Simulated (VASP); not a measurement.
# WC in VASP: a series of runs

WC is run at these levels: PBE; tasks: single point.

All numbers are computed with VASP 6.6.1; they aren't measurements. Logs are shortened: lines on timing, memory, paths and dates and some standing lists are left out, and cuts for length are marked.

### 1 The cell of the first run

The cell holds a slab with vacuum, 16 atoms: a = 5.731 Å, b = 5.731 Å, c = 17.216 Å, α = 90.00°, β = 90.00°, γ = 120.00°.

### 2 Single point, PBE

The input, INCAR:

```
ALGO     = Normal         # electronic algorithm
EDIFF    = 1E-6           # SCF threshold, eV
ENCUT    = 520            # plane-wave cutoff, eV
GGA      = PE             # functional
ISIF     = 2              # what is computed and relaxed
ISMEAR   = -1             # smearing method
LASPH    = T              # aspherical terms in the spheres
LCHARG   = F              # write CHGCAR
LREAL    = Auto         
LWAVE    = F              # write WAVECAR
NBANDS   = 86             # bands
NELM     = 60             # most SCF steps
PREC     = Accurate       # precision mode
SIGMA    = 0.15           # smearing width, eV
```

The input, KPOINTS:

```
k-points
0
Gamma
  2 2 1
```

The input, POSCAR:

```
WC
1.0
    5.7308598005      0.0000000000      0.0000000000
   -2.8654299003      4.9630701728      0.0000000000
    0.0000000000      0.0000000000     17.2163950000
W C
8 8
Direct
    0.0000000000      0.0000000000      0.0580842000
    0.0000000000      0.0000000000      0.2263317203
    0.0000000000      0.5000000000      0.0580842000
    0.0000000000      0.5000000000      0.2263317203
    0.5000000000      0.0000000000      0.0580842000
    0.5000000000      0.0000000000      0.2263317203
    0.5000000000      0.5000000000      0.0580842000
    0.5000000000      0.5000000000      0.2263317203
    0.3333333333      0.1666666667      0.1346299538
    0.3333333333      0.1666666667      0.2922269434
    0.3333333333      0.6666666667      0.1346299538
    0.3333333333      0.6666666667      0.2922269434
    0.8333333333      0.1666666667      0.1346299538
    0.8333333333      0.1666666667      0.2922269434
    0.8333333333      0.6666666667      0.1346299538
    0.8333333333      0.6666666667      0.2922269434
```

Potentials or basis: VASP PAW PBE potentials, release 64 (W_sv, C).

Run with:

```sh
> cat potpaw_PBE.64/W_sv/POTCAR potpaw_PBE.64/C/POTCAR > POTCAR
> mpirun -np 1 vasp_std > vasp.out
```

OUTCAR:

```text
EDIFF = 1E-6
   ENCUT = 520
   GGA = PE
   ISIF = 2
   ISMEAR = -1
   LASPH = T
   LREAL = Auto
   NELM = 60
   PREC = Accurate

 ion  position               nearest neighbor table
   1  0.000  0.000  0.058-   9 2.12  15 2.12  13 2.12   5 2.87   5 2.87   7 2.87   7 2.87   3 2.87
                             3 2.87   2 2.90
   2  0.000  0.000  0.226-  10 2.01  16 2.01  14 2.01   9 2.29  15 2.29  13 2.29   6 2.87   6 2.87
                             8 2.87   8 2.87   4 2.87   4 2.87   1 2.90
   3  0.000  0.500  0.058-  11 2.12  13 2.12  15 2.12   7 2.87   7 2.87   5 2.87   5 2.87   1 2.87
                             1 2.87   4 2.90
   4  0.000  0.500  0.226-  12 2.01  14 2.01  16 2.01  11 2.29  13 2.29  15 2.29   8 2.87   8 2.87
                             6 2.87   6 2.87   2 2.87   2 2.87   3 2.90
   5  0.500  0.000  0.058-  13 2.12  11 2.12   9 2.12   1 2.87   1 2.87   3 2.87   3 2.87   7 2.87
                             7 2.87   6 2.90
   6  0.500  0.000  0.226-  14 2.01  12 2.01  10 2.01  13 2.29  11 2.29   9 2.29   2 2.87   2 2.87
                             4 2.87   4 2.87   8 2.87   8 2.87   5 2.90
   7  0.500  0.500  0.058-  15 2.12   9 2.12  11 2.12   3 2.87   3 2.87   1 2.87   1 2.87   5 2.87
                             5 2.87   8 2.90
   8  0.500  0.500  0.226-  16 2.01  10 2.01  12 2.01  15 2.29   9 2.29  11 2.29   4 2.87   4 2.87
                             2 2.87   2 2.87   6 2.87   6 2.87   7 2.90
   9  0.333  0.167  0.135-   1 2.12   7 2.12   5 2.12   2 2.29   8 2.29   6 2.29
  10  0.333  0.167  0.292-   2 2.01   8 2.01   6 2.01
  11  0.333  0.667  0.135-   3 2.12   5 2.12   7 2.12   4 2.29   6 2.29   8 2.29
  12  0.333  0.667  0.292-   4 2.01   6 2.01   8 2.01
  13  0.833  0.167  0.135-   5 2.12   3 2.12   1 2.12   6 2.29   4 2.29   2 2.29
  14  0.833  0.167  0.292-   6 2.01   4 2.01   2 2.01
  15  0.833  0.667  0.135-   7 2.12   1 2.12   3 2.12   8 2.29   2 2.29   4 2.29
  16  0.833  0.667  0.292-   8 2.01   2 2.01   4 2.01

  LATTYP: Found a hexagonal cell.
 ALAT       =     5.7308598005
 C/A-ratio  =     3.0041556763

  Lattice vectors:

 A1 = (   5.7308598005,   0.0000000000,   0.0000000000)
 A2 = (  -2.8654299003,   4.9630701728,   0.0000000000)
 A3 = (   0.0000000000,   0.0000000000,  17.2163950000)

Analysis of symmetry for initial positions (statically):
=====================================================================
 Subroutine PRICEL returns following result:

  LATTYP: Found a hexagonal cell.
 ALAT       =     2.8654299003
 C/A-ratio  =     6.0083113527

  Lattice vectors:

 A1 = (   2.8654299003,   0.0000000000,   0.0000000000)
 A2 = (  -1.4327149502,   2.4815350864,   0.0000000000)
 A3 = (   0.0000000000,   0.0000000000,  17.2163950000)

   4 primitive cells build up your supercell.

 Routine SETGRP: Setting up the symmetry group for a
 hexagonal supercell.

 Subroutine GETGRP returns: Found  6 space group operations
 (whereof  6 operations were pure point group operations)
 out of a pool of 24 trial point group operations.

The static configuration has the point symmetry C_3v.

Analysis of symmetry for dynamics (positions and initial velocities):
=====================================================================
 Subroutine PRICEL returns following result:

  LATTYP: Found a hexagonal cell.
 ALAT       =     2.8654299003
 C/A-ratio  =     6.0083113527

  Lattice vectors:

 A1 = (   2.8654299003,   0.0000000000,   0.0000000000)
 A2 = (  -1.4327149502,   2.4815350864,   0.0000000000)
 A3 = (   0.0000000000,   0.0000000000,  17.2163950000)

   4 primitive cells build up your supercell.

 Routine SETGRP: Setting up the symmetry group for a
 hexagonal supercell.

 Subroutine GETGRP returns: Found  6 space group operations
 (whereof  6 operations were pure point group operations)
 out of a pool of 24 trial point group operations.

The dynamic configuration has the point symmetry C_3v.

 Subroutine INISYM returns: Found  6 space group operations
 (whereof  6 operations are pure point group operations),
 and found     4 'primitive' translations

----------------------------------------------------------------------------------------

                                     Primitive cell

  volume of cell :     122.4200

  direct lattice vectors                    reciprocal lattice vectors
     2.865429900  0.000000000  0.000000000     0.348987773  0.201488185  0.000000000
    -1.432714950  2.481535086  0.000000000     0.000000000  0.402976370  0.000000000
     0.000000000  0.000000000 17.216395000     0.000000000  0.000000000  0.058084169

  length of vectors
     2.865429900  2.865429900 17.216395000     0.402976370  0.402976370  0.058084169

  position of ions in fractional coordinates (direct lattice)
     0.000000000  0.000000000  0.058084200
     0.000000000  0.000000000  0.226331720
     0.666666667  0.333333333  0.134629954
     0.666666667  0.333333333  0.292226943

  ion indices of the primitive-cell ions
   primitive index   ion index
                 1           1
                 2           2
                 3          13
                 4          14

----------------------------------------------------------------------------------------

 KPOINTS: k-points

Automatic generation of k-mesh.
 Grid dimensions read from file:
 generate k-points for:    2    2    1

 Generating k-lattice:

  Cartesian coordinates                     Fractional coordinates (reciprocal lattice)
     0.087246943  0.050372046  0.000000000     0.500000000 -0.000000000  0.000000000
     0.000000000  0.100744092  0.000000000     0.000000000  0.500000000  0.000000000
     0.000000000  0.000000000  0.058084169     0.000000000  0.000000000  1.000000000

  Length of vectors
     0.100744092  0.100744092  0.058084169

  Shift w.r.t. Gamma in fractional coordinates (k-lattice)
     0.000000000  0.000000000  0.000000000

 Subroutine IBZKPT returns following result:
 ===========================================

 Found      2 irreducible k-points:

 Following reciprocal coordinates:
            Coordinates               Weight
  0.000000  0.000000  0.000000      1.000000
  0.500000  0.000000  0.000000      3.000000
   k-points           NKPTS =      2   k-points in BZ     NKDIM =      2   number of bands    NBANDS=     86
   number of dos      NEDOS =    301   number of ions     NIONS =     16
   total plane-waves  NPLWV = 294912
   dimension x,y,z NGX =    48 NGY =   48 NGZ =  128
   dimension x,y,z NGXF=    96 NGYF=   96 NGZF=  256
   ions per type =               8   8
   NGX,Y,Z   is equivalent  to a cutoff of  13.92, 13.92, 12.36 a.u.
   NGXF,Y,Z  is equivalent  to a cutoff of  27.85, 27.85, 24.72 a.u.
 SYSTEM =  unknown system
   PREC   = accura    normal or accurate (medium, high low for compatibility)
   ISTART =      0    job   : 0-new  1-cont  2-samecut
   ICHARG =      2    charge: 1-file 2-atom 10-const
   ISPIN  =      1    spin polarized calculation?
   LNONCOLLINEAR =      F non collinear calculations
   LSORBIT =      F    spin-orbit coupling
   LASPH  =      T    aspherical Exc in radial PAW
   ENCUT  =  520.0 eV  38.22 Ry    6.18 a.u.  10.66 10.66 32.01*2*pi/ulx,y,z
   NELM   =     60;   NELMIN=  2; NELMDL= -5     # of ELM steps
   EDIFF  = 0.1E-05   stopping-criterion for ELM
   LREAL  =      T    real-space projection
   EDIFFG = 0.1E-04   stopping-criterion for IOM
   NSW    =      0    number of steps for IOM
   IBRION =     -1    ionic relax: 0-MD 1-quasi-New 2-CG
   NFREE  =      0    steps in history (QN), initial steepest desc. (CG)
   ISIF   =      2    stress and relaxation
   ISYM   =      2    0-nonsym 1-usesym 2-fastsym
   POTIM  = 0.5000    time-step for ionic-motion
   TEBEG  =    0.0;   TEEND  =   0.0 temperature during run
   PSTRESS=    0.0 pullay stress
   NELECT =     144.0000    total number of electrons
   NUPDOWN=      -1.0000    fix difference up-down
   EMIN   =  10.00;   EMAX   =-10.00  energy-range for DOS
   EFERMI =   0.00;   METHOD = LEGACY
   ISMEAR =    -1;   SIGMA  =   0.15  broadening in eV -4-tet -1-fermi 0-gaus
   EFERMI_NEDOS =   21; number of points for ismear=-14 and -15
   IALGO  =     38    algorithm
   IMIX   =      4    mixing-type and parameters
     AMIX     =   0.40;   BMIX     =  1.00
     AMIX_MAG =   1.60;   BMIX_MAG =  1.00
  volume/ion in A,a.u.               =      30.61       206.53
  Fermi-wavevector in a.u.,A,eV,Ry     =   1.088658  2.057266 16.125306  1.185177
  Thomas-Fermi vector in A             =   2.224844
   LORBIT       =      0    0 simple, 1 ext, 2 COOP (PROOUT), +10 PAW based schemes
   GGA     = PE    functional components
   LHFCALC =     F    Hartree Fock is set to
   AEXX    =    0.0000 exact exchange contribution
   IVDW    =     0    specifies the selected vdW correction
   LEPSILON=     F    determine dielectric tensor
   LRPA    =     F    only Hartree local field effects (RPA)
 non-spin polarized calculation
  energy-cutoff  :      520.00
  volume of cell :      489.68
 maximum number of plane-waves:     13241
 NGX is ok and might be reduce to    48

 number of electron     143.9999978 magnetization

 Free energy of the ion-electron system (eV)
  ---------------------------------------------------
  ext. energy  EPLUGINS =         0.00000000
  ---------------------------------------------------
  free energy    TOTEN  =      -162.79752626 eV

  energy without entropy =     -162.28848236  energy(sigma->0) =     -162.54300431

 E-fermi :   0.2061     XC(G=0):  -5.7825

 val. band max:        0.1706200092   @ k =   0.5000   0.0000   0.0000
 cond. band min:       0.4320927515   @ k =   0.0000   0.0000   0.0000
 fundamental gap:      0.2614727423
 Fermi energy:         0.2060707963

 k-point     1 :       0.0000    0.0000    0.0000
  band No.  band energies     occupation
      1     -73.8255      2.00000
      2     -73.7574      2.00000
      3     -73.7574      2.00000
      4     -73.7574      2.00000
      5     -73.5306      2.00000
      6     -73.4577      2.00000
[... 76 lines left out ...]
     83       3.1972      0.00000
     84       3.7420      0.00000

 k-point     2 :       0.5000    0.0000    0.0000
  band No.  band energies     occupation
      1     -73.7915      2.00000
      2     -73.7915      2.00000
      3     -73.7574      2.00000
      4     -73.7574      2.00000
      5     -73.4942      2.00000
      6     -73.4942      2.00000
[... 76 lines left out ...]
     83       2.1805      0.00000
     84       2.1805      0.00000
 [bands above 84 left out]

------------------------ aborting loop because EDIFF is reached ----------------------------------------

  FORCE on cell =-STRESS in cart. coord.  units (eV):
  Direction    XX          YY          ZZ          XY          YZ          ZX
  --------------------------------------------------------------------------------------
  -------------------------------------------------------------------------------------
  Total       16.6131030     16.6131030      0.9917143     -0.0000000     -0.0000000      0.0000000
  in kB       54.3561794     54.3561794      3.2447761     -0.0000000     -0.0000000      0.0000000
  external PRESSURE =      37.3190450 kB  Pullay stress =       0.0000000 kB

 VOLUME and BASIS-vectors are now :
 -----------------------------------------------------------------------------
  energy-cutoff  :      520.00
  volume of cell :      489.68
      direct lattice vectors                 reciprocal lattice vectors
     5.730859801  0.000000000  0.000000000     0.174493887  0.100744092  0.000000000
    -2.865429900  4.963070173  0.000000000     0.000000000  0.201488185  0.000000000
     0.000000000  0.000000000 17.216395000     0.000000000  0.000000000  0.058084169

 POSITION                                       TOTAL-FORCE (eV/Angst)
 -----------------------------------------------------------------------------------
      0.00000      0.00000      1.00000        -0.000000     -0.000000     -0.065681
      0.00000      0.00000      3.89662        -0.000000      0.000000     -0.039275
     -1.43271      2.48154      1.00000         0.000000      0.000000     -0.065681
     -1.43271      2.48154      3.89662        -0.000000     -0.000000     -0.039275
      2.86543      0.00000      1.00000         0.000000     -0.000000     -0.065681
      2.86543      0.00000      3.89662        -0.000000      0.000000     -0.039275
[... 8 lines left out ...]
      2.86543      3.30871      2.31784         0.000000     -0.000000      0.001893
      2.86543      3.30871      5.03109        -0.000000     -0.000000      0.103063
 -----------------------------------------------------------------------------------
    total drift:                               -0.000000      0.000000      0.080795

  FREE ENERGIE OF THE ION-ELECTRON SYSTEM (eV)
  ---------------------------------------------------
  free  energy   TOTEN  =      -162.7975262616 eV

  energy  without entropy=     -162.2884823622  energy(sigma->0) =     -162.54300431
```

It took 2.7 min on 1 thread of Intel Xeon 6975P-C (Granite Rapids), shared host; peak memory 0.59 GiB.

What came out:

```yaml
Free_energy: -162.7975 eV
Largest_force: 0.103 eV/Å
Band_gap_on_the_k_mesh: zero (bands 72 and 73 overlap by 0.36 eV)
```

Forces on the atoms (eV/Å):
```
W    0.000  0.000 -0.066
W    0.000  0.000 -0.039
W    0.000  0.000 -0.066
W    0.000  0.000 -0.039
W    0.000  0.000 -0.066
W    0.000  0.000 -0.039
W    0.000  0.000 -0.066
W    0.000  0.000 -0.039
C    0.000  0.000  0.002
C    0.000  0.000  0.103
C    0.000  0.000  0.002
C    0.000  0.000  0.103
C    0.000  0.000  0.002
C    0.000  0.000  0.103
C    0.000  0.000  0.002
C    0.000  0.000  0.103
```

Caveat: the k points lie up to 0.63 Å⁻¹ apart; there is no dipole correction, which matters where the two faces differ; spin-orbit coupling is left out, which moves the levels of the heavy elements.

### 3 Single point, PBE

The input, INCAR:

```
SYSTEM = WC
PREC = Accurate
ENCUT = 520
EDIFF = 1E-6
ISMEAR = -1
SIGMA = 0.15
LREAL = Auto
LASPH = .TRUE.
NELM = 100
ALGO = Normal
ISIF = 2
LWAVE = .FALSE.
LCHARG = .FALSE.
GGA = PE
NBANDS = 86
```

The input, KPOINTS:

```
Automatic mesh
0
G
  2 2 1
  0 0 0
```

The input, POSCAR:

```
WC
1.0
    5.7308600000      0.0000000000      0.0000000000
   -2.8654300000      4.9630700000      0.0000000000
    0.0000000000      0.0000000000     17.2163950000
W C
8 8
Direct
    0.0000000000      0.0000000000      0.0580841692
   -0.0093050954      0.0039693174      0.2296996555
   -0.0000009086      0.4999929479      0.0580841692
   -0.0062764622      0.5041234558      0.2364490359
    0.4999947652      0.0000000000      0.0580841692
    0.4871143370     -0.0165824782      0.2258254414
    0.4999938565      0.4999929479      0.0580841692
    0.5083351557      0.5049495574      0.2306173853
    0.3507283785      0.1824072600      0.1365094144
    0.3183885876      0.1569190038      0.2948933270
    0.3320703913      0.6724466913      0.1389838000
    0.3300942659      0.6443793861      0.2974025631
    0.8249479392      0.1576242124      0.1337504164
    0.7970016972      0.1148885670      0.2996329952
    0.8451178424      0.6793577362      0.1407030914
    0.8347200967      0.6632386809      0.2935864332
```

Potentials or basis: VASP PAW PBE potentials, release 64 (W_sv, C).

Run with:

```sh
> cat potpaw_PBE.64/W_sv/POTCAR potpaw_PBE.64/C/POTCAR > POTCAR
> mpirun -np 1 vasp_std > vasp.out
```

Run time: 5.3 min. Hardware: 1 thread of Intel Xeon 6975P-C (Granite Rapids), shared host; peak memory 0.63 GiB.

Results (log left out):

| Item | Value |
| --- | --- |
| Free energy | -161.5916 eV |
| Largest force | 4.558 eV/Å |
| Band gap on the k mesh | zero (bands 72 and 73 overlap by 0.55 eV) |

Forces in eV/Å, atoms in the order of the input:
```
W    0.253  0.045  0.983
W    1.555  0.203 -0.776
W   -0.055  0.131  1.716
W    2.059 -2.668 -3.069
W   -0.250 -0.134  0.363
W   -0.556  2.133  1.808
W    0.165  0.484  1.255
W   -1.321 -2.254 -1.434
C   -0.686 -0.805 -0.347
C    0.821  0.061 -0.510
C    0.175 -0.696 -1.101
C   -0.787  0.714  0.353
C    0.194  0.766  0.454
C   -0.440  1.832 -0.651
C   -0.174 -0.632 -1.579
C   -0.955  0.821  2.533
```

Levels at points of the mesh, in eV from the Fermi level:
```tsv
k point	band 69	band 70	band 71	band 72	band 73	band 74	band 75	band 76	band 77	band 78
(0.00, 0.00, 0.00)	0.19	0.21	0.23	0.29	0.39	0.70	1.30	1.41	1.74	2.03
(0.50, 0.00, 0.00)	-1.35	-1.12	-0.78	-0.52	-0.02	0.06	0.97	1.01	1.30	1.49
(0.00, 0.50, 0.00)	-1.27	-1.15	-0.80	-0.56	-0.27	-0.23	0.96	1.06	1.35	1.56
(0.50, 0.50, 0.00)	-1.27	-1.23	-0.73	-0.64	0.00	0.23	0.93	1.04	1.29	1.46
```

Caveat: the k points lie up to 0.63 Å⁻¹ apart, too coarse for converged energies and pressures of a metal; there is no dipole correction, which matters where the two faces differ; spin-orbit coupling is left out, which moves the levels of the heavy elements.

The gap in the log of VASP goes by the Fermi energy; the results here count the filled bands.